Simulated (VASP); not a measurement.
Wanted: the native input for a VASP 6.6.1 run.

* Task: single point
* Functional: PBE
* Potentials or basis: VASP PAW PBE potentials, release 64 (O, Zr_sv)
* Cutoff: 520 eV
* k mesh: 9 × 9 × 1
* Occupations: gaussian, width 0.03 eV
* Spin: no spin polarisation
* Dipole correction: yes
* Further INCAR settings: ALGO = Normal; EDIFF = 1e-06; NBANDS = 33; NELMDL = -8

The structure of ZrO2 lies in POSCAR:

```
ZrO2
1.0
    3.6174699773      0.0000000000      0.0000000000
   -1.8087349886      3.1328208978      0.0000000000
    0.0000000000      0.0000000000     18.4304285863
O Zr
4 2
Direct
    1.0000000000      0.0000000000      0.3799874774
    0.3333333333      0.6666666667      0.4631481733
    0.6666666667      0.3333333333      0.5368518010
    1.0000000000      1.0000000000      0.6200125373
    0.6666666667      0.3333333333      0.4225817562
    0.3333333333      0.6666666667      0.5774182548
```

These files were run (other wordings do the same):

INCAR

```
  PREC = Accurate
  ENCUT = 520
  EDIFF = 1E-6
  ISMEAR = 0
  SIGMA = 0.03
  LREAL = F
  LASPH = T
  NELM = 120
  ALGO = Normal
  ISIF = 2
  LWAVE = F
  LCHARG = F
  LDIPOL = T
  IDIPOL = 3
  DIPOL = 0.5 0.5 0.500
  GGA = PE
  NBANDS = 33
  GGA_COMPAT = F
  NELMDL = -8
```

KPOINTS

```
regular mesh
0
Gamma
  9 9 1
```

Potentials or basis: VASP PAW PBE potentials, release 64 (O, Zr_sv).

Run with:

```sh
$ cat potpaw_PBE.64/O/POTCAR potpaw_PBE.64/Zr_sv/POTCAR > POTCAR
$ mpirun -np 1 vasp_std > vasp.out
```

Results of the run:

```json
{
 "Largest force": "0.044 eV/Å",
 "Band gap on the k mesh": "3.80 eV (least direct gap 4.09 eV)"
}
```

Run time: 2.4 min on 1 thread of Intel(R) Xeon(R) Processor (Emerald Rapids), on a shared host, peak memory 0.35 GiB.
